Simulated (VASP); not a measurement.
Write the native input for VASP 6.6.1 that does the following.

```
Task                   : single point
Functional             : PBE
Potentials or basis    : VASP PAW PBE potentials, release 64 (Sr_sv, Er_3), 4f in core
Cutoff                 : 500 eV
k mesh                 : 4 × 4 × 4
Occupations            : gaussian, width 0.1 eV
Spin                   : no spin polarisation
Dipole correction      : no
Further INCAR settings : ALGO = Normal; EDIFF = 1e-06; NBANDS = 32
```

The structure of Sr4Er lies in POSCAR:

```
Sr4Er
1.0
    6.3991186827      0.0000000000      0.0000000000
    0.0000000000      6.3991186827      0.0000000000
    0.0000000000      0.0000000000      6.3991186827
Sr Er
4 1
Direct
    0.5000000000      0.5000000000      0.5000000000
    0.0000000000      0.5000000000      0.5000000000
    0.5000000000      0.0000000000      0.5000000000
    0.5000000000      0.5000000000      0.0000000000
    0.0000000000      0.0000000000      0.0000000000
```

The cell was generated, and may not be a known phase.

One way to write it, as run:

INCAR

```
SYSTEM = Sr4Er
PREC = Accurate
ENCUT = 500
EDIFF = 1E-6
ISMEAR = 0
SIGMA = 0.1
LREAL = .FALSE.
LASPH = .TRUE.
NELM = 200
ALGO = Normal
ISIF = 2
LWAVE = .FALSE.
LCHARG = .TRUE.
GGA = PE
LELF = .TRUE.
LVHAR = .TRUE.
NBANDS = 32
GGA_COMPAT = .FALSE.
LMAXMIX = 6
```

KPOINTS

```
Automatic mesh
0
G
  4 4 4
  0 0 0
```

Potentials or basis: VASP PAW PBE potentials, release 64 (Sr_sv, Er_3), 4f in core.

Launch:

```console
$ cat potpaw_PBE.64/Sr_sv/POTCAR potpaw_PBE.64/Er_3/POTCAR > POTCAR
$ mpirun -np 1 vasp_std > vasp.out
```

It gave:

| Quantity | Value |
| --- | --- |
| Pressure | 0.1 GPa |
| Band gap on the k mesh | zero (an odd number of electrons rules out a gap without spin polarisation) |

Caveat: spin-orbit coupling is left out, which moves the levels of the heavy elements; the 4f electrons are frozen in the core, so they carry no moment and show no levels.

Wall time 110 s on 1 thread of AMD EPYC 7R13 Processor (Zen 3) (shared host), peak memory 0.31 GiB.
